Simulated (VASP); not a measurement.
# Zn2SbO3 (P6/mmm) in VASP: a series of runs

Runs on Zn2SbO3. Level: PBE. Tasks: relaxation of cell and atoms, single point.

Program: VASP 6.6.1. These are calculated values, not measurements. Logs are shortened: lines on timing, memory, paths and dates and some standing lists are left out, and cuts for length are marked.

### 1 The cell of the first run

The structure is hexagonal, space group P6/mmm (No. 191). Conventional cell: a = 5.486 Å, b = 5.486 Å, c = 3.175 Å, α = 90.00°, β = 90.00°, γ = 120.00°. Within 3.0 Å of Zn (site symmetry -6m2) lie 6 O at 2.24 Å. Within 4.2 Å of Sb (site symmetry 6/mmm) lie 6 Zn at 3.17 Å and 12 O at 3.17 Å and 2 Sb at 3.18 Å. O (site symmetry mmm) has 4 Zn at 2.24 Å and 4 O at 2.74 Å within 3.0 Å.

The cell was generated, and may not be a known phase.

### 2 Relaxation of cell and atoms, PBE

Input file INCAR:

```
SYSTEM = Zn2SbO3
ALGO     = Normal         ! electronic algorithm
EDIFF    = 1E-6           ! SCF threshold, eV
EDIFFG   = -0.04          ! ionic threshold
ENCUT    = 600            ! plane-wave cutoff, eV
GGA      = PE             ! functional
IBRION   = 2              ! ionic algorithm
ISIF     = 3              ! what is computed and relaxed
ISMEAR   = 0              ! smearing method
LASPH    = .True.         ! aspherical terms in the spheres
LCHARG   = .False.        ! write CHGCAR
LREAL    = .False.        ! projectors in reciprocal space
LWAVE    = .False.        ! write WAVECAR
NELM     = 60             ! most SCF steps
NSW      = 90             ! ionic steps
PREC     = Accurate       ! precision mode
SIGMA    = 0.1            ! smearing width, eV
```

Input file KPOINTS:

```
k-points
0
Gamma
  6 6 6
  0 0 0
```

Input file POSCAR:

```
Zn2SbO3
1.0
    5.4858760400      0.0000000000      0.0000000000
   -2.7429380200      4.7509080100      0.0000000000
    0.0000000000      0.0000000000      3.1751862700
Zn Sb O
2 1 3
Direct
    0.6666666700      0.3333333300      0.0000000000
    0.3333333300      0.6666666700      0.0000000000
    0.0000000000      0.0000000000      0.0000000000
    0.5000000000      0.0000000000      0.5000000000
    0.0000000000      0.5000000000      0.5000000000
    0.5000000000      0.5000000000      0.5000000000
```

Potentials or basis: VASP PAW PBE potentials, release 64 (Zn, Sb, O).

On the command line:

```
$ cat potpaw_PBE.64/Zn/POTCAR potpaw_PBE.64/Sb/POTCAR potpaw_PBE.64/O/POTCAR > POTCAR
$ mpirun -np 1 vasp_std > vasp.out
```

OUTCAR:

```text
SYSTEM = Zn2SbO3
   EDIFF = 1E-6
   EDIFFG = -0.04
   ENCUT = 600
   GGA = PE
   IBRION = 2
   ISIF = 3
   ISMEAR = 0
   LASPH = .True.
   LREAL = .False.
   NELM = 60
   NSW = 90
   PREC = Accurate

 ion  position               nearest neighbor table
   1  0.667  0.333  0.000-   4 2.24   4 2.24   5 2.24   5 2.24   6 2.24   6 2.24   3 3.17   3 3.17
                             3 3.17
   2  0.333  0.667  0.000-   4 2.24   4 2.24   5 2.24   5 2.24   6 2.24   6 2.24   3 3.17   3 3.17
                             3 3.17
   3  0.000  0.000  0.000-   1 3.17   2 3.17   2 3.17   1 3.17   1 3.17   2 3.17
   4  0.500  0.000  0.500-   1 2.24   2 2.24   1 2.24   2 2.24
   5  0.000  0.500  0.500-   1 2.24   2 2.24   1 2.24   2 2.24
   6  0.500  0.500  0.500-   1 2.24   2 2.24   1 2.24   2 2.24

  LATTYP: Found a hexagonal cell.
 ALAT       =     5.4858760400
 C/A-ratio  =     0.5787929306

  Lattice vectors:

 A1 = (   5.4858760400,   0.0000000000,   0.0000000000)
 A2 = (  -2.7429380200,   4.7509080100,   0.0000000000)
 A3 = (   0.0000000000,   0.0000000000,   3.1751862700)

Analysis of symmetry for initial positions (statically):
=====================================================================
 Subroutine PRICEL returns:
 Original cell was already a primitive cell.

 Routine SETGRP: Setting up the symmetry group for a
 hexagonal supercell.

 Subroutine GETGRP returns: Found 24 space group operations
 (whereof 24 operations were pure point group operations)
 out of a pool of 24 trial point group operations.

The static configuration has the point symmetry D_6h.

Analysis of symmetry for dynamics (positions and initial velocities):
=====================================================================
 Subroutine PRICEL returns:
 Original cell was already a primitive cell.

 Routine SETGRP: Setting up the symmetry group for a
 hexagonal supercell.

 Subroutine GETGRP returns: Found 24 space group operations
 (whereof 24 operations were pure point group operations)
 out of a pool of 24 trial point group operations.

The dynamic configuration has the point symmetry D_6h.

 Subroutine INISYM returns: Found 24 space group operations
 (whereof 24 operations are pure point group operations),
 and found     1 'primitive' translations

----------------------------------------------------------------------------------------

                                     Primitive cell

  volume of cell :      82.7545

  direct lattice vectors                    reciprocal lattice vectors
     5.485876040  0.000000000  0.000000000     0.182286292  0.105243040  0.000000000
    -2.742938020  4.750908010  0.000000000     0.000000000  0.210486079  0.000000000
     0.000000000  0.000000000  3.175186270     0.000000000  0.000000000  0.314942153

  length of vectors
     5.485876040  5.485876038  3.175186270     0.210486079  0.210486079  0.314942153

  position of ions in fractional coordinates (direct lattice)
     0.666666670  0.333333330  0.000000000
     0.333333330  0.666666670  0.000000000
     0.000000000  0.000000000  0.000000000
     0.500000000  0.000000000  0.500000000
     1.000000000  0.500000000  0.500000000
     0.500000000  0.500000000  0.500000000

  ion indices of the primitive-cell ions
   primitive index   ion index
                 1           1
                 2           2
                 3           3
                 4           4
                 5           5
                 6           6

----------------------------------------------------------------------------------------

 KPOINTS: k-points

Automatic generation of k-mesh.
 Grid dimensions read from file:
 generate k-points for:    6    6    6

 Generating k-lattice:

  Cartesian coordinates                     Fractional coordinates (reciprocal lattice)
     0.030381049  0.017540507  0.000000000     0.166666667 -0.000000000  0.000000000
     0.000000000  0.035081013  0.000000000     0.000000000  0.166666667  0.000000000
     0.000000000  0.000000000  0.052490359     0.000000000  0.000000000  0.166666667

  Length of vectors
     0.035081013  0.035081013  0.052490359

  Shift w.r.t. Gamma in fractional coordinates (k-lattice)
     0.000000000  0.000000000  0.000000000

 Subroutine IBZKPT returns following result:
 ===========================================

 Found     28 irreducible k-points:

 Following reciprocal coordinates:
            Coordinates               Weight
  0.000000  0.000000  0.000000      1.000000
  0.166667  0.000000  0.000000      6.000000
  0.333333  0.000000  0.000000      6.000000
  0.500000 -0.000000  0.000000      3.000000
  0.166667  0.166667  0.000000      6.000000
  0.333333  0.166667  0.000000     12.000000
[... 16 lines left out ...]
  0.166667  0.000000  0.500000      6.000000
  0.333333  0.000000  0.500000      6.000000
 [... further k-points ...]
   k-points           NKPTS =     28   k-points in BZ     NKDIM =     28   number of bands    NBANDS=     28
   number of dos      NEDOS =    301   number of ions     NIONS =      6
   total plane-waves  NPLWV =  64512
   dimension x,y,z NGX =    48 NGY =   48 NGZ =   28
   dimension x,y,z NGXF=    96 NGYF=   96 NGZF=   56
   ions per type =               2   1   3
   NGX,Y,Z   is equivalent  to a cutoff of  14.55, 14.55, 14.66 a.u.
   NGXF,Y,Z  is equivalent  to a cutoff of  29.09, 29.09, 29.32 a.u.
 SYSTEM =  Zn2SbO3
   PREC   = accura    normal or accurate (medium, high low for compatibility)
   ISTART =      0    job   : 0-new  1-cont  2-samecut
   ICHARG =      2    charge: 1-file 2-atom 10-const
   ISPIN  =      1    spin polarized calculation?
   LNONCOLLINEAR =      F non collinear calculations
   LSORBIT =      F    spin-orbit coupling
   LASPH  =      T    aspherical Exc in radial PAW
   ENCUT  =  600.0 eV  44.10 Ry    6.64 a.u.  10.96 10.96  6.34*2*pi/ulx,y,z
   NELM   =     60;   NELMIN=  2; NELMDL= -5     # of ELM steps
   EDIFF  = 0.1E-05   stopping-criterion for ELM
   LREAL  =      F    real-space projection
   EDIFFG = -.4E-01   stopping-criterion for IOM
   NSW    =     90    number of steps for IOM
   IBRION =      2    ionic relax: 0-MD 1-quasi-New 2-CG
   NFREE  =      1    steps in history (QN), initial steepest desc. (CG)
   ISIF   =      3    stress and relaxation
   ISYM   =      2    0-nonsym 1-usesym 2-fastsym
   POTIM  = 0.5000    time-step for ionic-motion
   TEBEG  =    0.0;   TEEND  =   0.0 temperature during run
   PSTRESS=    0.0 pullay stress
   NELECT =      47.0000    total number of electrons
   NUPDOWN=      -1.0000    fix difference up-down
   EMIN   =  10.00;   EMAX   =-10.00  energy-range for DOS
   EFERMI =   0.00;   METHOD = LEGACY
   ISMEAR =     0;   SIGMA  =   0.10  broadening in eV -4-tet -1-fermi 0-gaus
   EFERMI_NEDOS =   21; number of points for ismear=-14 and -15
   IALGO  =     38    algorithm
   IMIX   =      4    mixing-type and parameters
     AMIX     =   0.40;   BMIX     =  1.00
     AMIX_MAG =   1.60;   BMIX_MAG =  1.00
  volume/ion in A,a.u.               =      13.79        93.08
  Fermi-wavevector in a.u.,A,eV,Ry     =   1.355741  2.561980 25.007979  1.838035
  Thomas-Fermi vector in A             =   2.482803
   LORBIT       =      0    0 simple, 1 ext, 2 COOP (PROOUT), +10 PAW based schemes
   GGA     = PE    functional components
   LHFCALC =     F    Hartree Fock is set to
   AEXX    =    0.0000 exact exchange contribution
   IVDW    =     0    specifies the selected vdW correction
   LEPSILON=     F    determine dielectric tensor
   LRPA    =     F    only Hartree local field effects (RPA)
 conjugate gradient relaxation of ions
 non-spin polarized calculation
 Gauss-broadening in eV      SIGMA  =   0.10
  energy-cutoff  :      600.00
  volume of cell :       82.75
 maximum number of plane-waves:      2775
 NGX is ok and might be reduce to    48

--------------------------------------- Ionic step        1  -------------------------------------------

 number of electron      47.0000002 magnetization

 Free energy of the ion-electron system (eV)
  ---------------------------------------------------
  ext. energy  EPLUGINS =         0.00000000
  ---------------------------------------------------
  free energy    TOTEN  =       -23.53277335 eV

  energy without entropy =      -23.51425232  energy(sigma->0) =      -23.52351283

 E-fermi :   3.8103     XC(G=0): -10.9523

 val. band max:        3.8062178883   @ k =   0.3333   0.0000   0.5000
 cond. band min:       3.8287752214   @ k =   0.1667   0.0000   0.5000
 fundamental gap:      0.0225573330
 Fermi energy:         3.8103059089

 k-point     1 :       0.0000    0.0000    0.0000
  band No.  band energies     occupation
      1     -13.8685      2.00000
      2     -12.6480      2.00000
      3     -12.6480      2.00000
      4      -6.0337      2.00000
      5      -2.9230      2.00000
      6      -2.3394      2.00000
[... 20 lines left out ...]
     27       8.5471      0.00000
[... 816 lines left out ...]
 POSITION                                       TOTAL-FORCE (eV/Angst)
 -----------------------------------------------------------------------------------
      2.73781      1.58068     -0.00000         0.000000      0.000000      0.000000
     -0.00000      3.16136      2.83927        -0.000000      0.000000      0.000000
      0.00000      0.00000      0.00000         0.000000      0.000000      0.000000
      2.73781      0.00000      1.41963         0.000000      0.000000      0.000000
     -1.36891      2.37102      1.41963         0.000000      0.000000      0.000000
      1.36891      2.37102      1.41963         0.000000      0.000000      0.000000
 -----------------------------------------------------------------------------------
    total drift:                               -0.000000      0.000000      0.000000

  FREE ENERGIE OF THE ION-ELECTRON SYSTEM (eV)
  ---------------------------------------------------
  free  energy   TOTEN  =       -24.6091944892 eV

  energy  without entropy=      -24.5964876799  energy(sigma->0) =      -24.60284108

--------------------------------------- Ionic step        4  -------------------------------------------

 number of electron      47.0000003 magnetization

 Free energy of the ion-electron system (eV)
  ---------------------------------------------------
  ext. energy  EPLUGINS =         0.00000000
  ---------------------------------------------------
  free energy    TOTEN  =       -24.62612419 eV

  energy without entropy =      -24.61354470  energy(sigma->0) =      -24.61983444

 E-fermi :   4.5302     XC(G=0): -11.3912

 val. band max:        4.5055305654   @ k =   0.3333   0.3333   0.5000
 cond. band min:       4.5304378423   @ k =   0.3333   0.1667   0.5000
 fundamental gap:      0.0249072769
 Fermi energy:         4.5302433209

 k-point     1 :       0.0000    0.0000    0.0000
  band No.  band energies     occupation
      1     -13.6647      2.00000
      2     -12.3863      2.00000
      3     -12.3863      2.00000
      4      -5.8528      2.00000
      5      -2.8761      2.00000
      6      -1.6245      2.00000
[... 20 lines left out ...]
     27      10.3136      0.00000
[... 736 lines left out ...]
 POSITION                                       TOTAL-FORCE (eV/Angst)
 -----------------------------------------------------------------------------------
      2.76916      1.59878     -0.00000        -0.000000     -0.000000     -0.000000
     -0.00000      3.19755     -0.00000        -0.000000      0.000000      0.000000
      0.00000      0.00000      0.00000         0.000000      0.000000      0.000000
      2.76916      0.00000      1.41625         0.000000      0.000000      0.000000
     -1.38458      2.39816      1.41625         0.000000      0.000000      0.000000
      1.38458      2.39816      1.41625         0.000000      0.000000      0.000000
 -----------------------------------------------------------------------------------
    total drift:                               -0.000000      0.000000     -0.000000

  FREE ENERGIE OF THE ION-ELECTRON SYSTEM (eV)
  ---------------------------------------------------
  free  energy   TOTEN  =       -24.6261241865 eV

  energy  without entropy=      -24.6135446994  energy(sigma->0) =      -24.61983444

 reached required accuracy - stopping structural energy minimisation
```

Wall time 3.2 min (1 thread of AMD EPYC 9R45 (Zen 5), shared host); peak memory 0.26 GiB.

What came out:

```
Free energy                           : -24.6261 eV
Relaxed volume                        : 12.54 Å³/atom
Relaxed cell                          : a = 5.538 Å, b = 5.538 Å, c = 2.833 Å, α = 90.00°, β = 90.00°, γ = 120.00°
Space group after relaxing (to 0.1 Å) : P6/mmm (No. 191)
Energy gained by relaxing             : 182.2 meV/atom
Ionic steps                           : 4
Pressure after relaxing               : 0.0 GPa
Band gap on the k mesh                : zero (an odd number of electrons rules out a gap without spin polarisation)
```

The path:
| step | energy change (eV) | largest force (eV/Å) | pressure (GPa) | volume (Å³) |
| --- | --- | --- | --- | --- |
| 1 | 0.0000 | 0.0000 | -11.68 | 82.75 |
| 2 | -0.9031 | 0.0000 | 10.47 | 70.77 |
| 3 | -1.0764 | 0.0000 | 2.16 | 73.72 |
| 4 | -1.0934 | 0.0000 | 0.01 | 75.24 |

Final structure:
```
Zn Sb O
1.0
     5.53832    0.00000    0.00000
    -2.76916    4.79633    0.00000
     0.00000    0.00000    2.83251
Zn Sb O
2 1 3
Cartesian
  2.7692 1.5988 0.0000
  0.0000 3.1976 0.0000
  0.0000 0.0000 0.0000
  2.7692 0.0000 1.4163
  -1.3846 2.3982 1.4163
  1.3846 2.3982 1.4163
```

Levels at points of the mesh, in eV from the Fermi level:
```csv
k point,band 19,band 20,band 21,band 22,band 23,band 24,band 25,band 26,band 27,band 28
"(0.00, 0.00, 0.00)",-1.02,-1.00,-1.00,-0.18,-0.18,1.79,1.79,2.35,5.78,5.78
"(0.50, 0.00, 0.00)",-1.70,-1.23,-1.17,-0.84,-0.72,-0.18,1.23,5.35,5.35,7.74
"(0.00, 0.00, 0.50)",-3.15,-2.19,-2.19,-0.60,0.05,0.05,0.52,0.52,3.42,8.61
"(0.50, 0.00, 0.50)",-3.03,-1.77,-1.66,-1.17,-0.78,0.03,1.53,2.26,4.76,7.22
```

Caveat: spin-orbit coupling is left out, which moves the levels of the heavy elements; an odd number of electrons without spin polarisation forces a metal; a magnetic or distorted state may lie lower.

### 3 Single point, PBE

This run uses another cell than the first one, of 12.46 Å³/atom.

Input file INCAR:

```
SYSTEM = Zn2SbO3
PREC = Accurate
ENCUT = 520
EDIFF = 1E-7
ISMEAR = 0
SIGMA = 0.1
LREAL = .FALSE.
LASPH = .TRUE.
NELM = 80
ALGO = Normal
ISIF = 2
LWAVE = .FALSE.
LCHARG = .FALSE.
GGA = PE
NBANDS = 32
```

Input file KPOINTS:

```
Automatic mesh
0
G
  12 12 14
  0 0 0
```

Input file POSCAR:

```
Zn2SbO3
1.0
    5.5410610622      0.0000000000      0.0000000000
   -2.7705305311      4.7986996438      0.0000000000
    0.0000000000      0.0000000000      2.8125800902
Zn Sb O
2 1 3
Direct
    0.6666666667      0.3333333333      0.0000000000
    0.3333333333      0.6666666667      0.0000000000
    0.0000000000      0.0000000000      0.0000000000
    0.5000000000      0.0000000000      0.5000000000
    0.0000000000      0.5000000000      0.5000000000
    0.5000000000      0.5000000000      0.5000000000
```

Potentials or basis: VASP PAW PBE potentials, release 64 (Zn, Sb, O).

On the command line:

```
$ cat potpaw_PBE.64/Zn/POTCAR potpaw_PBE.64/Sb/POTCAR potpaw_PBE.64/O/POTCAR > POTCAR
$ mpirun -np 1 vasp_std > vasp.out
```

Wall time 4.4 min (1 thread of AMD EPYC 9R45 (Zen 5), shared host); peak memory 0.41 GiB.

Results (log left out):

```yaml
Free_energy: -24.6149 eV
Pressure: 0.5 GPa
Band_gap_on_the_k_mesh: zero (an odd number of electrons rules out a gap without spin polarisation)
```

Stress tensor (GPa, compression positive):
```
0.36 0.00 0.00
0.00 0.36 0.00
0.00 0.00 0.64
```

Levels at points of the mesh, in eV from the Fermi level:
```tsv
k point	band 21	band 22	band 23	band 24	band 25	band 26
(0.00, 0.00, 0.00)	-1.07	-0.18	-0.18	1.61	1.61	2.34
(0.50, 0.00, 0.00)	-1.22	-0.90	-0.71	-0.18	1.05	5.32
(0.00, 0.00, 0.50)	-2.26	-0.66	0.05	0.05	0.35	0.35
(0.50, 0.00, 0.50)	-1.67	-1.23	-0.98	0.02	1.36	2.08
```

Caveat: spin-orbit coupling is left out, which moves the levels of the heavy elements; an odd number of electrons without spin polarisation forces a metal; a magnetic or distorted state may lie lower.

The gap in the log of VASP goes by the Fermi energy; the results here count the filled bands.